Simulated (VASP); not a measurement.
# BN (P6_3/mmc) in VASP: notebook

BN is run at these levels: PBE+D3(BJ); tasks: relaxation of cell and atoms, single point.

Program: VASP 6.6.1. These are calculated values, not measurements. Logs are shortened: lines on timing, memory, paths and dates and some standing lists are left out, and cuts for length are marked.

## 1. The cell of the first run

It takes space group P6_3/mmc (No. 194, hexagonal). Conventional cell: a = 2.494 Å, b = 2.494 Å, c = 5.593 Å, α = 90.00°, β = 90.00°, γ = 120.00°. Within 1.9 Å of B (site symmetry -6m2) lie 3 N at 1.44 Å. Within 1.9 Å of N (site symmetry -6m2) lie 3 B at 1.44 Å.

## 2. Relaxation of cell and atoms, PBE+D3(BJ), target pressure 12.5 GPa, at which the enthalpy is minimised

Input file INCAR:

```
PREC = Accurate
ENCUT = 600
EDIFF = 1E-7
ISMEAR = 0
SIGMA = 0.02
LREAL = F
LASPH = T
NELM = 120
ALGO = Normal
ISIF = 3
LWAVE = F
LCHARG = F
GGA = PE
IVDW = 12
IBRION = 2
NSW = 50
EDIFFG = -0.003
PSTRESS = 125.0
GGA_COMPAT = F
NELMIN = 4
```

Input file KPOINTS:

```
Automatic mesh
0
Gamma
  12 12 4
```

Input file POSCAR:

```
BN
1.0
    2.4935924625      0.0000000000      0.0000000000
   -1.2467962313      2.1595144192      0.0000000000
    0.0000000000      0.0000000000      5.5934951398
B N
2 2
Direct
    0.3333333333      0.6666666667      0.2500000000
    0.6666666667      0.3333333333      0.7500000000
    0.3333333333      0.6666666667      0.7500000000
    0.6666666667      0.3333333333      0.2500000000
```

Potentials or basis: VASP PAW PBE potentials, release 64 (B, N).

Launch:

```console
cat potpaw_PBE.64/B/POTCAR potpaw_PBE.64/N/POTCAR > POTCAR
mpirun -np 1 vasp_std > vasp.out
```

OUTCAR:

```text
PREC = Accurate
   ENCUT = 600
   EDIFF = 1E-7
   ISMEAR = 0
   LREAL = F
   LASPH = T
   NELM = 120
   ISIF = 3
   GGA = PE
   IVDW = 12
   IBRION = 2
   NSW = 50
   EDIFFG = -0.003
   PSTRESS = 125.0
   NELMIN = 4
 IVDW          = 12

 ion  position               nearest neighbor table
   1  0.333  0.667  0.250-   4 1.44   4 1.44   4 1.44
   2  0.667  0.333  0.750-   3 1.44   3 1.44   3 1.44
   3  0.333  0.667  0.750-   2 1.44   2 1.44   2 1.44
   4  0.667  0.333  0.250-   1 1.44   1 1.44   1 1.44

  LATTYP: Found a hexagonal cell.
 ALAT       =     2.4935924625
 C/A-ratio  =     2.2431472760

  Lattice vectors:

 A1 = (   2.4935924625,   0.0000000000,   0.0000000000)
 A2 = (  -1.2467962313,   2.1595144192,   0.0000000000)
 A3 = (   0.0000000000,   0.0000000000,   5.5934951398)

Analysis of symmetry for initial positions (statically):
=====================================================================
 Subroutine PRICEL returns:
 Original cell was already a primitive cell.

 Routine SETGRP: Setting up the symmetry group for a
 hexagonal supercell.

 Subroutine GETGRP returns: Found 24 space group operations
 (whereof 12 operations were pure point group operations)
 out of a pool of 24 trial point group operations.

The static configuration has the point symmetry D_3d.
 The point group associated with its full space group is D_6h.

Analysis of symmetry for dynamics (positions and initial velocities):
=====================================================================
 Subroutine PRICEL returns:
 Original cell was already a primitive cell.

 Routine SETGRP: Setting up the symmetry group for a
 hexagonal supercell.

 Subroutine GETGRP returns: Found 24 space group operations
 (whereof 12 operations were pure point group operations)
 out of a pool of 24 trial point group operations.

The dynamic configuration has the point symmetry D_3d.
 The point group associated with its full space group is D_6h.

 Subroutine INISYM returns: Found 24 space group operations
 (whereof 12 operations are pure point group operations),
 and found     1 'primitive' translations

----------------------------------------------------------------------------------------

                                     Primitive cell

  volume of cell :      30.1207

  direct lattice vectors                    reciprocal lattice vectors
     2.493592463  0.000000000  0.000000000     0.401027840  0.231533532  0.000000000
    -1.246796231  2.159514419  0.000000000     0.000000000  0.463067063  0.000000000
     0.000000000  0.000000000  5.593495140     0.000000000  0.000000000  0.178779095

  length of vectors
     2.493592463  2.493592463  5.593495140     0.463067063  0.463067063  0.178779095

  position of ions in fractional coordinates (direct lattice)
     0.333333333  0.666666667  0.250000000
     0.666666667  0.333333333  0.750000000
     0.333333333  0.666666667  0.750000000
     0.666666667  0.333333333  0.250000000

  ion indices of the primitive-cell ions
   primitive index   ion index
                 1           1
                 2           2
                 3           3
                 4           4

----------------------------------------------------------------------------------------

 KPOINTS: Automatic mesh

Automatic generation of k-mesh.
 Grid dimensions read from file:
 generate k-points for:   12   12    4

 Generating k-lattice:

  Cartesian coordinates                     Fractional coordinates (reciprocal lattice)
     0.033418987  0.019294461  0.000000000     0.083333333  0.000000000  0.000000000
     0.000000000  0.038588922  0.000000000     0.000000000  0.083333333  0.000000000
     0.000000000  0.000000000  0.044694774     0.000000000  0.000000000  0.250000000

  Length of vectors
     0.038588922  0.038588922  0.044694774

  Shift w.r.t. Gamma in fractional coordinates (k-lattice)
     0.000000000  0.000000000  0.000000000

 Subroutine IBZKPT returns following result:
 ===========================================

 Found     57 irreducible k-points:

 Following reciprocal coordinates:
            Coordinates               Weight
  0.000000  0.000000  0.000000      1.000000
  0.083333  0.000000  0.000000      6.000000
  0.166667  0.000000  0.000000      6.000000
  0.250000  0.000000  0.000000      6.000000
  0.333333  0.000000  0.000000      6.000000
  0.416667 -0.000000  0.000000      6.000000
[... 16 lines left out ...]
  0.250000  0.000000  0.250000     12.000000
  0.333333  0.000000  0.250000     12.000000
 [... further k-points ...]
   k-points           NKPTS =     57   k-points in BZ     NKDIM =     57   number of bands    NBANDS=     12
   number of dos      NEDOS =    301   number of ions     NIONS =      4
   total plane-waves  NPLWV =  19200
   dimension x,y,z NGX =    20 NGY =   20 NGZ =   48
   dimension x,y,z NGXF=    40 NGYF=   40 NGZF=   96
   ions per type =               2   2
   NGX,Y,Z   is equivalent  to a cutoff of  13.33, 13.33, 14.27 a.u.
   NGXF,Y,Z  is equivalent  to a cutoff of  26.67, 26.67, 28.53 a.u.
 SYSTEM =  unknown system
   PREC   = accura    normal or accurate (medium, high low for compatibility)
   ISTART =      0    job   : 0-new  1-cont  2-samecut
   ICHARG =      2    charge: 1-file 2-atom 10-const
   ISPIN  =      1    spin polarized calculation?
   LNONCOLLINEAR =      F non collinear calculations
   LSORBIT =      F    spin-orbit coupling
   LASPH  =      T    aspherical Exc in radial PAW
   ENCUT  =  600.0 eV  44.10 Ry    6.64 a.u.   4.98  4.98 11.17*2*pi/ulx,y,z
   NELM   =    120;   NELMIN=  4; NELMDL= -5     # of ELM steps
   EDIFF  = 0.1E-06   stopping-criterion for ELM
   LREAL  =      F    real-space projection
   EDIFFG = -.3E-02   stopping-criterion for IOM
   NSW    =     50    number of steps for IOM
   IBRION =      2    ionic relax: 0-MD 1-quasi-New 2-CG
   NFREE  =      1    steps in history (QN), initial steepest desc. (CG)
   ISIF   =      3    stress and relaxation
   ISYM   =      2    0-nonsym 1-usesym 2-fastsym
   POTIM  = 0.5000    time-step for ionic-motion
   TEBEG  =    0.0;   TEEND  =   0.0 temperature during run
   PSTRESS=  125.0 pullay stress
   NELECT =      16.0000    total number of electrons
   NUPDOWN=      -1.0000    fix difference up-down
   EMIN   =  10.00;   EMAX   =-10.00  energy-range for DOS
   EFERMI =   0.00;   METHOD = LEGACY
   ISMEAR =     0;   SIGMA  =   0.02  broadening in eV -4-tet -1-fermi 0-gaus
   EFERMI_NEDOS =   21; number of points for ismear=-14 and -15
   IALGO  =     38    algorithm
   IMIX   =      4    mixing-type and parameters
     AMIX     =   0.40;   BMIX     =  1.00
     AMIX_MAG =   1.60;   BMIX_MAG =  1.00
  volume/ion in A,a.u.               =       7.53        50.82
  Fermi-wavevector in a.u.,A,eV,Ry     =   1.325846  2.505486 23.917255  1.757869
  Thomas-Fermi vector in A             =   2.455277
   LORBIT       =      0    0 simple, 1 ext, 2 COOP (PROOUT), +10 PAW based schemes
   GGA     = PE    functional components
   LHFCALC =     F    Hartree Fock is set to
   AEXX    =    0.0000 exact exchange contribution
   IVDW    =    12    specifies the selected vdW correction
   LEPSILON=     F    determine dielectric tensor
   LRPA    =     F    only Hartree local field effects (RPA)
 conjugate gradient relaxation of ions
 non-spin polarized calculation
 Gauss-broadening in eV      SIGMA  =   0.02
  energy-cutoff  :      600.00
  volume of cell :       30.12
 maximum number of plane-waves:      1032
 NGX is ok and might be reduce to    20

--------------------------------------- Ionic step        1  -------------------------------------------

 number of electron      16.0000000 magnetization

 Free energy of the ion-electron system (eV)
  ---------------------------------------------------
  ext. energy  EPLUGINS =         0.00000000
  ---------------------------------------------------
  free energy    TOTEN  =       -34.86922375 eV

  energy without entropy =      -34.86922375  energy(sigma->0) =      -34.86922375

------------------------ aborting loop because EDIFF is reached ----------------------------------------

 Edisp (eV)   -0.69509

 E8    (eV) :    -0.2067

  FORCE on cell =-STRESS in cart. coord.  units (eV):
  Direction    XX          YY          ZZ          XY          YZ          ZX
  --------------------------------------------------------------------------------------
  -------------------------------------------------------------------------------------
  Total       1.31986     1.31986     2.15353    -0.00000     0.00000     0.00000
  in kB      70.20582    70.20582   114.55022    -0.00000     0.00000     0.00000
  external pressure =      -40.01 kB  Pullay stress =      125.00 kB
[... 107 lines left out ...]
  FREE ENERGIE OF THE ION-ELECTRON SYSTEM (eV)
  ---------------------------------------------------
  free  energy   TOTEN  =       -35.5476963500 eV

  energy  without entropy=      -35.5476963500  energy(sigma->0) =      -35.54769635

  enthalpy is  TOTEN    =       -33.2186780840 eV   P V=        2.3290182661

[... ionic steps 4 to 7 ...]

--------------------------------------- Ionic step        8  -------------------------------------------

 number of electron      16.0000000 magnetization

------------------------ aborting loop because EDIFF is reached ----------------------------------------

 Edisp (eV)   -0.70589

 E8    (eV) :    -0.2100
[... 77 lines left out ...]
  enthalpy is  TOTEN    =       -33.2191063466 eV   P V=        2.3166769892

--------------------------------------- Ionic step       10  -------------------------------------------

 number of electron      16.0000000 magnetization

 Free energy of the ion-electron system (eV)
  ---------------------------------------------------
  ext. energy  EPLUGINS =         0.00000000
  ---------------------------------------------------
  free energy    TOTEN  =       -34.82882993 eV

  energy without entropy =      -34.82882993  energy(sigma->0) =      -34.82882993

 E-fermi :   4.2739     XC(G=0): -11.2971

 val. band max:        4.1639590627   @ k =   0.2500   0.2500   0.0000
 cond. band min:       8.1753774111   @ k =   0.5000   0.0000   0.2500
 fundamental gap:      4.0114183485
 Fermi energy:         4.2739048273

 k-point     1 :       0.0000    0.0000    0.0000
  band No.  band energies     occupation
      1     -14.3256      2.00000
      2     -13.3274      2.00000
      3      -3.3679      2.00000
      4       1.2420      2.00000
      5       2.6255      2.00000
      6       2.6255      2.00000
      7       2.8115      2.00000
      8       2.8115      2.00000
      9      10.9338      0.00000
     10      15.5487      0.00000
     11      15.5487      0.00000
     12      16.0019      0.00000
[... 331 lines left out ...]
 k-point    24 :       0.3333    0.0000    0.2500
  band No.  band energies     occupation
      1     -12.1186      2.00000
      2     -11.5927      2.00000
      3      -3.0863      2.00000
      4      -2.8159      2.00000
      5       0.0661      2.00000
      6       0.3117      2.00000
      7       0.5077      2.00000
      8       2.7391      2.00000
      9      10.5937      0.00000
     10      12.2674      0.00000
     11      14.1113      0.00000
     12      14.2937      0.00000

 [... further k-points ...]

------------------------ aborting loop because EDIFF is reached ----------------------------------------

 Edisp (eV)   -0.70580

 E8    (eV) :    -0.2099

  FORCE on cell =-STRESS in cart. coord.  units (eV):
  Direction    XX          YY          ZZ          XY          YZ          ZX
  --------------------------------------------------------------------------------------
  -------------------------------------------------------------------------------------
  Total       2.31548     2.31548     2.31337    -0.00000     0.00000     0.00000
  in kB     124.99829   124.99829   124.88467    -0.00000     0.00000     0.00000
  external pressure =       -0.04 kB  Pullay stress =      125.00 kB
[... 19 lines left out ...]
  FREE ENERGIE OF THE ION-ELECTRON SYSTEM (eV)
  ---------------------------------------------------
  free  energy   TOTEN  =       -35.5346285588 eV

  energy  without entropy=      -35.5346285588  energy(sigma->0) =      -35.53462856

  enthalpy is  TOTEN    =       -33.2191207284 eV   P V=        2.3155078305

 reached required accuracy - stopping structural energy minimisation
```

Run time: 86 s. Hardware: 1 thread of Intel Xeon 8481C, shared host; peak memory 0.17 GiB.

Results:

| Property | Result |
| --- | --- |
| Free energy | -35.5346 eV |
| Relaxed volume | 7.42 Å³/atom |
| Relaxed cell | a = 2.484 Å, b = 2.484 Å, c = 5.555 Å, α = 90.00°, β = 90.00°, γ = 120.00° |
| Space group after relaxing (to 0.1 Å) | P6_3/mmc (No. 194) |
| Energy change on relaxing (the run minimises the enthalpy) | +7.4 meV/atom |
| Ionic steps | 10 |
| Pressure after relaxing | 12.5 GPa |
| Band gap on the k mesh | 4.01 eV (least direct gap 4.35 eV) |
| Dispersion energy per atom | -0.176 eV |

Step by step:
```tsv
step	energy change (eV)	largest force (eV/Å)	pressure (GPa)	volume (Å³)
1	0.0000	0.0000	8.50	30.12
2	0.0775	0.0000	20.49	29.31
3	0.0166	0.0000	12.27	29.85
4	0.0170	0.0000	12.35	29.85
5	0.0202	0.0000	12.40	29.80
6	0.0280	0.0000	12.53	29.70
7	0.0303	0.0000	12.57	29.67
8	0.0300	0.0000	12.56	29.67
9	0.0285	0.0000	12.28	29.69
10	0.0297	0.0000	12.50	29.68
```

Final structure:
```
B N
1.0
     2.48372    0.00000    0.00000
    -1.24186    2.15097    0.00000
     0.00000    0.00000    5.55532
B N
2 2
Direct
  0.33333 0.66667 0.25000
  0.66667 0.33333 0.75000
  0.33333 0.66667 0.75000
  0.66667 0.33333 0.25000
```

Caveat: the cell is relaxed towards a set pressure, so the run minimises the enthalpy, not the energy.

## 3. Single point, PBE+D3(BJ)

This run uses another cell than the first one, of 9.00 Å³/atom.

Input file INCAR:

```
ALGO = Normal ; EDIFF = 1E-6
ENCUT = 600 ; GGA = PE
GGA_COMPAT = False ; ISIF = 2
ISMEAR = 0 ; IVDW = 12
LASPH = True ; LCHARG = False
LREAL = False ; LWAVE = False
NBANDS = 16 ; NELM = 120
PREC = Accurate ; SIGMA = 0.02
```

Input file KPOINTS:

```
k-points
0
Gamma
  18 18 6
```

Input file POSCAR:

```
BN
1.0
    2.5063075344      0.0000000000      0.0000000000
   -1.2531537672      2.1705259945      0.0000000000
    0.0000000000      0.0000000000      6.6154659511
B N
2 2
Direct
    0.3333333333      0.6666666667      0.2500000000
    0.6666666667      0.3333333333      0.7500000000
    0.3333333333      0.6666666667      0.7500000000
    0.6666666667      0.3333333333      0.2500000000
```

Potentials or basis: VASP PAW PBE potentials, release 64 (B, N).

Launch:

```console
cat potpaw_PBE.64/B/POTCAR potpaw_PBE.64/N/POTCAR > POTCAR
mpirun -np 1 vasp_std > vasp.out
```

Wall time 48 s (1 thread of Intel Xeon 8481C, shared host); peak memory 0.23 GiB.

Results (log left out):

* Free energy: -35.7242 eV
* Pressure: -0.1 GPa
* Band gap on the k mesh: 4.23 eV (least direct gap 4.64 eV)
* Dispersion energy per atom: -0.142 eV

Stress tensor (GPa, compression positive):
```
 0.03  0.00  0.00
 0.00  0.03  0.00
 0.00  0.00 -0.24
```

Levels at points of the mesh, in eV from the valence-band top:
```csv
k point,band 6,band 7,band 8,band 9,band 10,band 11
"(0.00, 0.00, 0.00)",-1.37,-1.34,-1.34,5.24,10.31,11.48
"(0.50, 0.00, 0.00)",-4.11,-1.49,-0.46,4.23,5.62,9.47
"(0.00, 0.00, 0.50)",-1.36,-1.36,-1.36,7.63,7.63,11.55
"(0.50, 0.00, 0.50)",-4.15,-0.95,-0.95,4.69,4.69,9.85
```

A k mesh can miss the band edges.
